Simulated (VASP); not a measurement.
A run of VASP 6.6.1 is set up as follows.

INCAR

```
ALGO = Normal
EDIFF = 1E-6
ENCUT = 500
GGA = PE
GGA_COMPAT = F
ISIF = 2
ISMEAR = 0
LASPH = T
LCHARG = T
LELF = T
LREAL = F
LVHAR = T
LWAVE = F
NBANDS = 35
NELM = 120
PREC = Accurate
SIGMA = 0.15
```

The input KPOINTS:

```
k-points
0
Gamma
  3 3 3
```

File POSCAR:

```
GaBiSe4
1.0
   -2.5991543371      3.9420531606      4.0508009950
    2.5991543371     -3.9420531606      4.0508009950
    2.5991543371      3.9420531606     -4.0508009950
Ga Bi Se
1 1 4
Direct
    0.5000000000      0.0000000000      0.5000000000
    0.0000000000      0.5000000000      0.5000000000
    0.0000000000      0.0000000000      0.5000000000
    0.5000000000      0.5000000000      0.5000000000
    0.0000000000      0.5000000000      0.0000000000
    0.5000000000      0.0000000000      0.0000000000
```

Potentials or basis: VASP PAW PBE potentials, release 64 (Ga_d, Bi_d, Se).

Launch:

```console
$ cat potpaw_PBE.64/Ga_d/POTCAR potpaw_PBE.64/Bi_d/POTCAR potpaw_PBE.64/Se/POTCAR > POTCAR
$ mpirun -np 1 vasp_std > vasp.out
```

Q: Estimate the pressure.

A: -0.1 GPa.

Q: Predict the band gap on the k mesh.

A: Zero (bands 26 and 27 overlap by 0.06 eV).

Stress tensor (GPa, compression positive):
```
 0.12  0.00  0.00
 0.00 -0.01  0.00
 0.00  0.00 -0.40
```

Caveat: the k points lie up to 0.48 Å⁻¹ apart; spin-orbit coupling is left out, which moves the levels of the heavy elements.

Time and hardware: the PBE single point behind this (6 atoms in its input) took 60 s on one MPI rank of Intel Xeon 8481C. The host was shared with other jobs.
